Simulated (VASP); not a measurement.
# SnGe3Se4 (R-3m) in VASP: single point with PBE

Aim: the single point of SnGe3Se4 with PBE.

All numbers are computed with VASP 6.6.1; they aren't measurements. Logs are shortened: lines on timing, memory, paths and dates and some standing lists are left out, and cuts for length are marked.

### 1 The cell of the first run

Symmetry: R-3m, No. 166, trigonal system. The conventional cell has a = 4.128 Å, b = 4.128 Å, c = 40.445 Å, α = 90.00°, β = 90.00°, γ = 120.00°. Sn (site symmetry -3m) has 6 Se at 2.92 Å within 3.8 Å. Within 3.8 Å of Ge (site symmetry 3m) lie 6 Se at 2.92 Å. Ge (site symmetry -3m) has 6 Se at 2.92 Å within 3.8 Å. Within 3.8 Å of Se (site symmetry 3m) lie 6 Ge at 2.92 Å. Se (site symmetry 3m) has 3 Ge at 2.92 Å and 3 Sn at 2.92 Å within 3.8 Å.

### 2 Single point, PBE

Contents of INCAR:

```
SYSTEM = SnGe3Se4
ALGO = Normal
EDIFF = 1E-6
ENCUT = 520
GGA = PE
ISIF = 2
ISMEAR = 0
LASPH = .TRUE.
LCHARG = .FALSE.
LREAL = .FALSE.
LWAVE = .FALSE.
NBANDS = 50
NELM = 100
PREC = Accurate
SIGMA = 0.1
```

Contents of KPOINTS:

```
k-points
0
G
  6 6 6
  0 0 0
```

Contents of POSCAR:

```
SnGe3Se4
1.0
    2.0639682500      1.1916326200     13.4817841400
   -2.0639682500      1.1916326200     13.4817841400
    0.0000000000     -2.3832652500     13.4817841400
Sn Ge Se
1 3 4
Direct
    0.5000000000      0.5000000000      0.5000000000
    0.7500000000      0.7500000000      0.7500000000
    0.0000000000      0.0000000000      0.0000000000
    0.2500000000      0.2500000000      0.2500000000
    0.3750000000      0.3750000000      0.3750000000
    0.6250000000      0.6250000000      0.6250000000
    0.8750000000      0.8750000000      0.8750000000
    0.1250000000      0.1250000000      0.1250000000
```

Potentials or basis: VASP PAW PBE potentials, release 64 (Sn_d, Ge_d, Se).

On the command line:

```console
> cat potpaw_PBE.64/Sn_d/POTCAR potpaw_PBE.64/Ge_d/POTCAR potpaw_PBE.64/Se/POTCAR > POTCAR
> mpirun -np 1 vasp_std > vasp.out
```

OUTCAR:

```text
SYSTEM = SnGe3Se4
   EDIFF = 1E-6
   ENCUT = 520
   GGA = PE
   ISIF = 2
   ISMEAR = 0
   LASPH = .TRUE.
   LREAL = .FALSE.
   NELM = 100
   PREC = Accurate

 ion  position               nearest neighbor table
   1  0.500  0.500  0.500-   8 2.92   7 2.92   8 2.92   8 2.92   7 2.92   7 2.92
   2  0.750  0.750  0.750-
   3  0.000  0.000  0.000-
   4  0.250  0.250  0.250-
   5  0.375  0.375  0.375-
   6  0.625  0.625  0.625-
   7  0.875  0.875  0.875-   1 2.92   1 2.92   1 2.92
   8  0.125  0.125  0.125-   1 2.92   1 2.92   1 2.92

  LATTYP: Found a trigonal (rhomboedric) cell.
 ALAT       =    13.6908165146
 COS(alpha) =     0.9545454545

  Lattice vectors:

 A1 = (   2.0639682500,   1.1916326200,  13.4817841400)
 A2 = (  -2.0639682500,   1.1916326200,  13.4817841400)
 A3 = (   0.0000000000,  -2.3832652500,  13.4817841400)

Analysis of symmetry for initial positions (statically):
=====================================================================
 Subroutine PRICEL returns:
 Original cell was already a primitive cell.

 Routine SETGRP: Setting up the symmetry group for a
 trigonal (rhombohedral) supercell.

 Subroutine GETGRP returns: Found 12 space group operations
 (whereof 12 operations were pure point group operations)
 out of a pool of 12 trial point group operations.

The static configuration has the point symmetry D_3d.

Analysis of symmetry for dynamics (positions and initial velocities):
=====================================================================
 Subroutine PRICEL returns:
 Original cell was already a primitive cell.

 Routine SETGRP: Setting up the symmetry group for a
 trigonal (rhombohedral) supercell.

 Subroutine GETGRP returns: Found 12 space group operations
 (whereof 12 operations were pure point group operations)
 out of a pool of 12 trial point group operations.

The dynamic configuration has the point symmetry D_3d.

 Subroutine INISYM returns: Found 12 space group operations
 (whereof 12 operations are pure point group operations),
 and found     1 'primitive' translations

----------------------------------------------------------------------------------------

                                     Primitive cell

  volume of cell :     198.9500

  direct lattice vectors                    reciprocal lattice vectors
     2.063968250  1.191632620 13.481784140     0.242251789  0.139864135  0.024724720
    -2.063968250  1.191632620 13.481784140    -0.242251789  0.139864135  0.024724720
     0.000000000 -2.383265250 13.481784140     0.000000000 -0.279728271  0.024724720

  length of vectors
    13.690816515 13.690816515 13.690816515     0.280818833  0.280818833  0.280818834

  position of ions in fractional coordinates (direct lattice)
     0.500000000  0.500000000  0.500000000
     0.750000000  0.750000000  0.750000000
     0.000000000  0.000000000  0.000000000
     0.250000000  0.250000000  0.250000000
     0.375000000  0.375000000  0.375000000
     0.625000000  0.625000000  0.625000000
     0.875000000  0.875000000  0.875000000
     0.125000000  0.125000000  0.125000000

  ion indices of the primitive-cell ions
   primitive index   ion index
                 1           1
                 2           2
                 3           3
                 4           4
                 5           5
                 6           6
                 7           7
                 8           8

----------------------------------------------------------------------------------------

 KPOINTS: k-points

Automatic generation of k-mesh.
 Grid dimensions read from file:
 generate k-points for:    6    6    6

 Generating k-lattice:

  Cartesian coordinates                     Fractional coordinates (reciprocal lattice)
     0.040375298  0.023310689  0.004120787     0.166666667  0.000000000  0.000000000
    -0.040375298  0.023310689  0.004120787     0.000000000  0.166666667  0.000000000
     0.000000000 -0.046621378  0.004120787     0.000000000  0.000000000  0.166666667

  Length of vectors
     0.046803139  0.046803139  0.046803139

  Shift w.r.t. Gamma in fractional coordinates (k-lattice)
     0.000000000  0.000000000  0.000000000

 Subroutine IBZKPT returns following result:
 ===========================================

 Found     32 irreducible k-points:

 Following reciprocal coordinates:
            Coordinates               Weight
  0.000000  0.000000  0.000000      1.000000
  0.166667 -0.000000 -0.000000      6.000000
  0.333333  0.000000  0.000000      6.000000
  0.500000 -0.000000 -0.000000      3.000000
  0.166667  0.166667 -0.000000      6.000000
  0.333333  0.166667 -0.000000     12.000000
[... 16 lines left out ...]
  0.500000  0.500000  0.166667      6.000000
 -0.333333  0.500000  0.166667     12.000000
 [... further k-points ...]
   k-points           NKPTS =     32   k-points in BZ     NKDIM =     32   number of bands    NBANDS=     50
   number of dos      NEDOS =    301   number of ions     NIONS =      8
   total plane-waves  NPLWV = ******
   dimension x,y,z NGX =   108 NGY =  108 NGZ =  108
   dimension x,y,z NGXF=   216 NGYF=  216 NGZF=  216
   ions per type =               1   3   4
   NGX,Y,Z   is equivalent  to a cutoff of  13.11, 13.11, 13.11 a.u.
   NGXF,Y,Z  is equivalent  to a cutoff of  26.23, 26.23, 26.23 a.u.
 SYSTEM =  SnGe3Se4
   PREC   = accura    normal or accurate (medium, high low for compatibility)
   ISTART =      0    job   : 0-new  1-cont  2-samecut
   ICHARG =      2    charge: 1-file 2-atom 10-const
   ISPIN  =      1    spin polarized calculation?
   LNONCOLLINEAR =      F non collinear calculations
   LSORBIT =      F    spin-orbit coupling
   LASPH  =      T    aspherical Exc in radial PAW
   ENCUT  =  520.0 eV  38.22 Ry    6.18 a.u.  25.46 25.46 25.46*2*pi/ulx,y,z
   NELM   =    100;   NELMIN=  2; NELMDL= -5     # of ELM steps
   EDIFF  = 0.1E-05   stopping-criterion for ELM
   LREAL  =      F    real-space projection
   EDIFFG = 0.1E-04   stopping-criterion for IOM
   NSW    =      0    number of steps for IOM
   IBRION =     -1    ionic relax: 0-MD 1-quasi-New 2-CG
   NFREE  =      0    steps in history (QN), initial steepest desc. (CG)
   ISIF   =      2    stress and relaxation
   ISYM   =      2    0-nonsym 1-usesym 2-fastsym
   POTIM  = 0.5000    time-step for ionic-motion
   TEBEG  =    0.0;   TEEND  =   0.0 temperature during run
   PSTRESS=    0.0 pullay stress
   NELECT =      80.0000    total number of electrons
   NUPDOWN=      -1.0000    fix difference up-down
   EMIN   =  10.00;   EMAX   =-10.00  energy-range for DOS
   EFERMI =   0.00;   METHOD = LEGACY
   ISMEAR =     0;   SIGMA  =   0.10  broadening in eV -4-tet -1-fermi 0-gaus
   EFERMI_NEDOS =   21; number of points for ismear=-14 and -15
   IALGO  =     38    algorithm
   IMIX   =      4    mixing-type and parameters
     AMIX     =   0.40;   BMIX     =  1.00
     AMIX_MAG =   1.60;   BMIX_MAG =  1.00
  volume/ion in A,a.u.               =      24.87       167.82
  Fermi-wavevector in a.u.,A,eV,Ry     =   1.208343  2.283437 19.865762  1.460092
  Thomas-Fermi vector in A             =   2.343953
   LORBIT       =      0    0 simple, 1 ext, 2 COOP (PROOUT), +10 PAW based schemes
   GGA     = PE    functional components
   LHFCALC =     F    Hartree Fock is set to
   AEXX    =    0.0000 exact exchange contribution
   IVDW    =     0    specifies the selected vdW correction
   LEPSILON=     F    determine dielectric tensor
   LRPA    =     F    only Hartree local field effects (RPA)
 non-spin polarized calculation
 Gauss-broadening in eV      SIGMA  =   0.10
  energy-cutoff  :      520.00
  volume of cell :      198.95
 maximum number of plane-waves:      5403
 NGX is ok and might be reduce to   108

 number of electron      79.9999986 magnetization

 Free energy of the ion-electron system (eV)
  ---------------------------------------------------
  ext. energy  EPLUGINS =         0.00000000
  ---------------------------------------------------
  free energy    TOTEN  =       -33.32089898 eV

  energy without entropy =      -33.31906500  energy(sigma->0) =      -33.31998199

 E-fermi :   4.7773     XC(G=0):  -9.7182

 val. band max:        4.7342861825   @ k =   0.0000   0.0000   0.0000
 cond. band min:       4.8333295381   @ k =   0.0000   0.0000   0.0000
 fundamental gap:      0.0990433556
 Fermi energy:         4.7772957262

 k-point     1 :       0.0000    0.0000    0.0000
  band No.  band energies     occupation
      1     -20.4703      2.00000
      2     -20.4703      2.00000
      3     -20.4702      2.00000
      4     -20.4702      2.00000
      5     -20.4655      2.00000
      6     -20.4655      2.00000
[... 42 lines left out ...]
     49       6.9558      0.00000
     50       8.6170      0.00000

 k-point     2 :       0.1667   -0.0000   -0.0000
  band No.  band energies     occupation
      1     -20.4706      2.00000
      2     -20.4706      2.00000
      3     -20.4695      2.00000
      4     -20.4694      2.00000
      5     -20.4660      2.00000
      6     -20.4659      2.00000
[... 42 lines left out ...]
     49       7.9303      0.00000
     50       8.3765      0.00000

 k-point     3 :       0.3333    0.0000    0.0000
  band No.  band energies     occupation
      1     -20.4715      2.00000
      2     -20.4714      2.00000
      3     -20.4679      2.00000
      4     -20.4679      2.00000
      5     -20.4670      2.00000
      6     -20.4668      2.00000
[... 1102 lines left out ...]
     49       8.4185      0.00000
     50       9.1217      0.00000

 k-point    24 :      -0.3333    0.5000    0.1667
  band No.  band energies     occupation
      1     -20.4711      2.00000
      2     -20.4710      2.00000
      3     -20.4681      2.00000
      4     -20.4681      2.00000
      5     -20.4671      2.00000
      6     -20.4668      2.00000
[... 42 lines left out ...]
     49       8.8570      0.00000
     50       9.0819      0.00000

 [... further k-points ...]

------------------------ aborting loop because EDIFF is reached ----------------------------------------

  FORCE on cell =-STRESS in cart. coord.  units (eV):
  Direction    XX          YY          ZZ          XY          YZ          ZX
  --------------------------------------------------------------------------------------
  -------------------------------------------------------------------------------------
  Total       -2.0967215     -2.0967215     -2.2251418      0.0000000      0.0000000      0.0000000
  in kB      -16.8852430    -16.8852430    -17.9194329      0.0000000      0.0000000      0.0000000
  external PRESSURE =     -17.2299730 kB  Pullay stress =       0.0000000 kB

 VOLUME and BASIS-vectors are now :
 -----------------------------------------------------------------------------
  energy-cutoff  :      520.00
  volume of cell :      198.95
      direct lattice vectors                 reciprocal lattice vectors
     2.063968250  1.191632620 13.481784140     0.242251789  0.139864135  0.024724720
    -2.063968250  1.191632620 13.481784140    -0.242251789  0.139864135  0.024724720
     0.000000000 -2.383265250 13.481784140     0.000000000 -0.279728271  0.024724720

 POSITION                                       TOTAL-FORCE (eV/Angst)
 -----------------------------------------------------------------------------------
      0.00000     -0.00000     20.22268         0.000000      0.000000     -0.000000
      0.00000     -0.00000     30.33401         0.000000      0.000000     -0.165521
      0.00000      0.00000      0.00000         0.000000      0.000000     -0.000000
      0.00000     -0.00000     10.11134         0.000000     -0.000000      0.165521
      0.00000     -0.00000     15.16701         0.000000     -0.000000      0.029074
      0.00000     -0.00000     25.27835         0.000000      0.000000     -0.029074
      0.00000     -0.00000     35.38968         0.000000     -0.000000      0.695137
      0.00000     -0.00000      5.05567         0.000000      0.000000     -0.695137
 -----------------------------------------------------------------------------------
    total drift:                                0.000000      0.000000      0.000000

  FREE ENERGIE OF THE ION-ELECTRON SYSTEM (eV)
  ---------------------------------------------------
  free  energy   TOTEN  =       -33.3208989839 eV

  energy  without entropy=      -33.3190649995  energy(sigma->0) =      -33.31998199
```

Run time: 40 min. Hardware: 1 thread of Intel Xeon 6975P-C (Granite Rapids), shared host; peak memory 2.1 GiB.

Results:

```yaml
Free_energy: -33.3209 eV
Pressure: -1.7 GPa
Largest_force: 0.695 eV/Å
Band_gap_on_the_k_mesh: 0.10 eV
```

Forces on the atoms (eV/Å):
```
Sn   0.000  0.000  0.000
Ge   0.000  0.000 -0.166
Ge   0.000  0.000  0.000
Ge   0.000  0.000  0.166
Se   0.000  0.000  0.029
Se   0.000  0.000 -0.029
Se   0.000  0.000  0.695
Se   0.000  0.000 -0.695
```

Caveat: spin-orbit coupling is left out, which moves the levels of the heavy elements.
